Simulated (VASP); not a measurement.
# GaN (C2) in VASP: single point with r2SCAN

Aim: the single point of GaN with r2SCAN.

Everything below comes from runs of VASP 6.6.1. Logs are shortened: lines on timing, memory, paths and dates and some standing lists are left out, and cuts for length are marked.

### 1 The cell of the first run

The structure is monoclinic, space group C2 (No. 5). Conventional cell: a = 5.253 Å, b = 3.081 Å, c = 3.020 Å, α = 90.00°, β = 124.32°, γ = 90.00°. Ga (site symmetry 2) has 6 N at 1.95 to 2.39 Å within 2.6 Å. N (site symmetry 2) has 6 Ga at 1.95 to 2.39 Å within 2.6 Å.

### 2 Single point, r2SCAN (strained and its atoms moved)

The input, POSCAR:

```
GaN
1.0
    0.0109964603      2.1798827639      2.1674129914
    2.1784094517      0.0000000000      2.1784094517
    2.1467012120      2.1591709844      0.0317082398
Ga N
1 1
Direct
    0.0000000000      0.0496741657      0.0000000000
    0.5000000000      0.4503258343      0.5000000000
```

The input, INCAR.step1:

```
ALGO = Normal
EDIFF = 1E-4
ENCUT = 520
GGA = PE
ISMEAR = 0
LASPH = True
LCHARG = False
LREAL = False
LWAVE = True
NBANDS = 16
NELM = 60
PREC = Accurate
SIGMA = 0.02
```

The input, INCAR.step2:

```
ALGO = Normal
EDIFF = 1E-7
ENCUT = 520
ISIF = 2
ISMEAR = 0
ISTART = 1
LASPH = True
LCHARG = False
LMIXTAU = True
LREAL = False
LWAVE = False
METAGGA = R2SCAN
NBANDS = 16
NELM = 60
PREC = Accurate
SIGMA = 0.02
```

The input, KPOINTS:

```
k-points
0
Gamma
  12 12 12
```

Potentials or basis: VASP PAW PBE potentials, release 64 (Ga_d, N).

The run is started by

```bash
$ cat potpaw_PBE.64/Ga_d/POTCAR potpaw_PBE.64/N/POTCAR > POTCAR
$ cp INCAR.step1 INCAR
$ mpirun -np 1 vasp_std > vasp.out
$ cp INCAR.step2 INCAR
$ mpirun -np 1 vasp_std > vasp.out
```

OUTCAR:

```text
EDIFF = 1E-7
   ENCUT = 520
   ISIF = 2
   ISMEAR = 0
   ISTART = 1
   LASPH = True
   LREAL = False
   METAGGA = R2SCAN
   NELM = 60
   PREC = Accurate

 ion  position               nearest neighbor table
   1  0.000  0.050  0.000-   2 1.95   2 1.95   2 2.19   2 2.19
   2  0.500  0.450  0.500-   1 1.95   1 1.95   1 2.19   1 2.19

  LATTYP: Found a base centered monoclinic cell.
 ALAT       =     5.2530436800
 B/A-ratio  =     0.5864668902
 C/A-ratio  =     0.5749835377
 COS(beta)  =    -0.5637435329

  Lattice vectors:

 A1 = (   2.1467012120,   2.1591709844,   0.0317082398)
 A2 = (  -0.0317082397,   2.1591709844,  -2.1467012119)
 A3 = (  -2.1357047517,   0.0207117795,   2.1357047516)

Analysis of symmetry for initial positions (statically):
=====================================================================
 Subroutine PRICEL returns:
 Original cell was already a primitive cell.

 Routine SETGRP: Setting up the symmetry group for a
 base centered monoclinic supercell.

 Subroutine GETGRP returns: Found  2 space group operations
 (whereof  2 operations were pure point group operations)
 out of a pool of  4 trial point group operations.

The static configuration has the point symmetry C_2 .

Analysis of symmetry for dynamics (positions and initial velocities):
=====================================================================
 Subroutine PRICEL returns:
 Original cell was already a primitive cell.

 Routine SETGRP: Setting up the symmetry group for a
 base centered monoclinic supercell.

 Subroutine GETGRP returns: Found  2 space group operations
 (whereof  2 operations were pure point group operations)
 out of a pool of  4 trial point group operations.

The dynamic configuration has the point symmetry C_2 .

 Subroutine INISYM returns: Found  2 space group operations
 (whereof  2 operations are pure point group operations),
 and found     1 'primitive' translations

----------------------------------------------------------------------------------------

                                     Primitive cell

  volume of cell :      20.1863

  direct lattice vectors                    reciprocal lattice vectors
     0.010996460  2.179882764  2.167412991    -0.233008034  0.228240542  0.233008034
     2.178409452  0.000000000  2.178409452     0.228407701 -0.230475664  0.230642823
     2.146701212  2.159170984  0.031708240     0.235243157  0.232710786 -0.235243157

  length of vectors
     3.074034623  3.080736191  3.044889299     0.400848142  0.398102024  0.405996300

  position of ions in fractional coordinates (direct lattice)
     0.000000000  0.049674166  0.000000000
     0.500000000  0.450325834  0.500000000

  ion indices of the primitive-cell ions
   primitive index   ion index
                 1           1
                 2           2

----------------------------------------------------------------------------------------

 KPOINTS: k-points

Automatic generation of k-mesh.
 Grid dimensions read from file:
 generate k-points for:   12   12   12

 Generating k-lattice:

  Cartesian coordinates                     Fractional coordinates (reciprocal lattice)
    -0.019417336  0.019020045  0.019417336     0.083333333  0.000000000 -0.000000000
     0.019033975 -0.019206305  0.019220235     0.000000000  0.083333333  0.000000000
     0.019603596  0.019392566 -0.019603596    -0.000000000  0.000000000  0.083333333

  Length of vectors
     0.033404012  0.033175169  0.033833025

  Shift w.r.t. Gamma in fractional coordinates (k-lattice)
     0.000000000  0.000000000  0.000000000

 Subroutine IBZKPT returns following result:
 ===========================================

 Found    476 irreducible k-points:

 Following reciprocal coordinates:
            Coordinates               Weight
  0.000000  0.000000  0.000000      1.000000
  0.083333  0.000000  0.000000      2.000000
  0.166667  0.000000  0.000000      2.000000
  0.250000  0.000000  0.000000      2.000000
  0.333333  0.000000  0.000000      2.000000
  0.416667  0.000000  0.000000      2.000000
[... 16 lines left out ...]
  0.250000  0.166667  0.000000      4.000000
  0.333333  0.166667  0.000000      4.000000
 [... further k-points ...]
   k-points           NKPTS =    476   k-points in BZ     NKDIM =    476   number of bands    NBANDS=     16
   number of dos      NEDOS =    301   number of ions     NIONS =      2
   total plane-waves  NPLWV =  13824
   dimension x,y,z NGX =    24 NGY =   24 NGZ =   24
   dimension x,y,z NGXF=    48 NGYF=   48 NGZF=   48
   ions per type =               1   1
   NGX,Y,Z   is equivalent  to a cutoff of  12.98, 12.95, 13.10 a.u.
   NGXF,Y,Z  is equivalent  to a cutoff of  25.96, 25.90, 26.21 a.u.
 SYSTEM =  unknown system
   PREC   = accura    normal or accurate (medium, high low for compatibility)
   ISTART =      1    job   : 0-new  1-cont  2-samecut
   ICHARG =      0    charge: 1-file 2-atom 10-const
   ISPIN  =      1    spin polarized calculation?
   LNONCOLLINEAR =      F non collinear calculations
   LSORBIT =      F    spin-orbit coupling
   LASPH  =      T    aspherical Exc in radial PAW
   ENCUT  =  520.0 eV  38.22 Ry    6.18 a.u.   5.72  5.73  5.66*2*pi/ulx,y,z
   NELM   =     60;   NELMIN=  2; NELMDL=  0     # of ELM steps
   EDIFF  = 0.1E-06   stopping-criterion for ELM
   LREAL  =      F    real-space projection
   EDIFFG = 0.1E-05   stopping-criterion for IOM
   NSW    =      0    number of steps for IOM
   IBRION =     -1    ionic relax: 0-MD 1-quasi-New 2-CG
   NFREE  =      0    steps in history (QN), initial steepest desc. (CG)
   ISIF   =      2    stress and relaxation
   ISYM   =      2    0-nonsym 1-usesym 2-fastsym
   POTIM  = 0.5000    time-step for ionic-motion
   TEBEG  =    0.0;   TEEND  =   0.0 temperature during run
   PSTRESS=    0.0 pullay stress
   NELECT =      18.0000    total number of electrons
   NUPDOWN=      -1.0000    fix difference up-down
   EMIN   =  10.00;   EMAX   =-10.00  energy-range for DOS
   EFERMI =   0.00;   METHOD = LEGACY
   ISMEAR =     0;   SIGMA  =   0.02  broadening in eV -4-tet -1-fermi 0-gaus
   EFERMI_NEDOS =   21; number of points for ismear=-14 and -15
   IALGO  =     38    algorithm
   IMIX   =      4    mixing-type and parameters
     AMIX     =   0.40;   BMIX     =  1.00
     AMIX_MAG =   1.60;   BMIX_MAG =  1.00
  volume/ion in A,a.u.               =      10.09        68.11
  Fermi-wavevector in a.u.,A,eV,Ry     =   1.575725  2.977689 33.782035  2.482910
  Thomas-Fermi vector in A             =   2.676666
   LORBIT       =      0    0 simple, 1 ext, 2 COOP (PROOUT), +10 PAW based schemes
   METAGGA = R2SCAN    functional components
   LHFCALC =     F    Hartree Fock is set to
   AEXX    =    0.0000 exact exchange contribution
   IVDW    =     0    specifies the selected vdW correction
   LEPSILON=     F    determine dielectric tensor
   LRPA    =     F    only Hartree local field effects (RPA)
 non-spin polarized calculation
 Gauss-broadening in eV      SIGMA  =   0.02
  energy-cutoff  :      520.00
  volume of cell :       20.19
 maximum number of plane-waves:       560
   NGX = 11   NGY = 11   NGZ = 11

 number of electron      18.0000002 magnetization

 Free energy of the ion-electron system (eV)
  ---------------------------------------------------
  ext. energy  EPLUGINS =         0.00000000
  ---------------------------------------------------
  free energy    TOTEN  =       -20.82769976 eV

  energy without entropy =      -20.82769976  energy(sigma->0) =      -20.82769976

 E-fermi :   6.9445     XC(G=0): -13.6919

 val. band max:        6.7921814056   @ k =  -0.1667   0.1667  -0.0000
 cond. band min:       7.5979963192   @ k =   0.5000   0.0000   0.5000
 fundamental gap:      0.8058149136
 Fermi energy:         6.9444970646

 k-point     1 :       0.0000    0.0000    0.0000
  band No.  band energies     occupation
      1     -10.7023      2.00000
      2      -7.6098      2.00000
      3      -7.5863      2.00000
      4      -7.5764      2.00000
      5      -7.5360      2.00000
      6      -7.5170      2.00000
[... 8 lines left out ...]
     15      23.7769      0.00000
     16      23.9665      0.00000

 k-point     2 :       0.0833    0.0000    0.0000
  band No.  band energies     occupation
      1     -10.5827      2.00000
      2      -7.6135      2.00000
      3      -7.5859      2.00000
      4      -7.5648      2.00000
      5      -7.5396      2.00000
      6      -7.5158      2.00000
[... 8 lines left out ...]
     15      23.7040      0.00000
     16      24.1720      0.00000

 k-point     3 :       0.1667    0.0000    0.0000
  band No.  band energies     occupation
      1     -10.2389      2.00000
      2      -7.6327      2.00000
      3      -7.5880      2.00000
      4      -7.5555      2.00000
      5      -7.5249      2.00000
      6      -7.4938      2.00000
[... 8 lines left out ...]
     15      23.9728      0.00000
     16      24.2283      0.00000

 k-point     4 :       0.2500    0.0000    0.0000
  band No.  band energies     occupation
      1      -9.7258      2.00000
      2      -7.6558      2.00000
      3      -7.6222      2.00000
      4      -7.5329      2.00000
      5      -7.4749      2.00000
      6      -7.4409      2.00000
[... 8 lines left out ...]
     15      24.9501      0.00000
     16      25.1261      0.00000
[... 324 lines left out ...]
 k-point    22 :       0.1667    0.1667   -0.0000
  band No.  band energies     occupation
      1     -10.1196      2.00000
      2      -7.6215      2.00000
      3      -7.5917      2.00000
      4      -7.5280      2.00000
      5      -7.5101      2.00000
      6      -7.4944      2.00000
[... 8 lines left out ...]
     15      27.1219      0.00000
     16      27.3068      0.00000

 k-point    23 :       0.2500    0.1667    0.0000
  band No.  band energies     occupation
      1      -9.7970      2.00000
      2      -7.6271      2.00000
      3      -7.5499      2.00000
      4      -7.5242      2.00000
      5      -7.4745      2.00000
      6      -7.4332      2.00000
[... 8 lines left out ...]
     15      27.3869      0.00000
     16      27.9032      0.00000

 k-point    24 :       0.3333    0.1667    0.0000
  band No.  band energies     occupation
      1      -9.4139      2.00000
      2      -7.6367      2.00000
      3      -7.5677      2.00000
      4      -7.5169      2.00000
      5      -7.4085      2.00000
      6      -7.2134      2.00000
[... 8 lines left out ...]
     15      27.3830      0.00000
     16      28.7839      0.00000

 [... further k-points ...]

------------------------ aborting loop because EDIFF is reached ----------------------------------------

  FORCE on cell =-STRESS in cart. coord.  units (eV):
  Direction    XX          YY          ZZ          XY          YZ          ZX
  --------------------------------------------------------------------------------------
  -------------------------------------------------------------------------------------
  Total        0.1946309     -2.0947561      0.1946309      0.2449267     -0.2449283     -0.4261037
  in kB       15.4478049   -166.2602381     15.4478049     19.4397674    -19.4398938    -33.8197350
  external PRESSURE =     -45.1215428 kB  Pullay stress =       0.0000000 kB

 VOLUME and BASIS-vectors are now :
 -----------------------------------------------------------------------------
  energy-cutoff  :      520.00
  volume of cell :       20.19
      direct lattice vectors                 reciprocal lattice vectors
     0.010996460  2.179882764  2.167412991    -0.233008034  0.228240542  0.233008034
     2.178409452  0.000000000  2.178409452     0.228407701 -0.230475664  0.230642823
     2.146701212  2.159170984  0.031708240     0.235243157  0.232710786 -0.235243157

 POSITION                                       TOTAL-FORCE (eV/Angst)
 -----------------------------------------------------------------------------------
      0.10821      0.00000      0.10821        -0.480005      0.000000     -0.480005
      2.05984      2.16953      2.08055         0.480005     -0.000000      0.480005
 -----------------------------------------------------------------------------------
    total drift:                                0.002347      0.000051      0.002349

  FREE ENERGIE OF THE ION-ELECTRON SYSTEM (eV)
  ---------------------------------------------------
  free  energy   TOTEN  =       -20.8276997574 eV

  energy  without entropy=      -20.8276997574  energy(sigma->0) =      -20.82769976
```

Run time: 9.6 min. Hardware: 1 thread of Intel Xeon Platinum 8375C at 2.90GHz (Ice Lake), shared host; peak memory 0.27 GiB.

Results:

```
Free energy            : -20.8277 eV
Pressure               : -4.5 GPa
Largest force          : 0.679 eV/Å
Band gap on the k mesh : 0.81 eV, indirect (least direct gap 2.20 eV)
```

Forces on the atoms (eV/Å):
```
Ga  -0.480  0.000 -0.480
N    0.480  0.000  0.480
```

Caveat: the cell differs from its parent crystal (strained and its atoms moved); the PAW data sets were made with another functional, which shifts forces and pressure a little. A k mesh can miss the band edges.
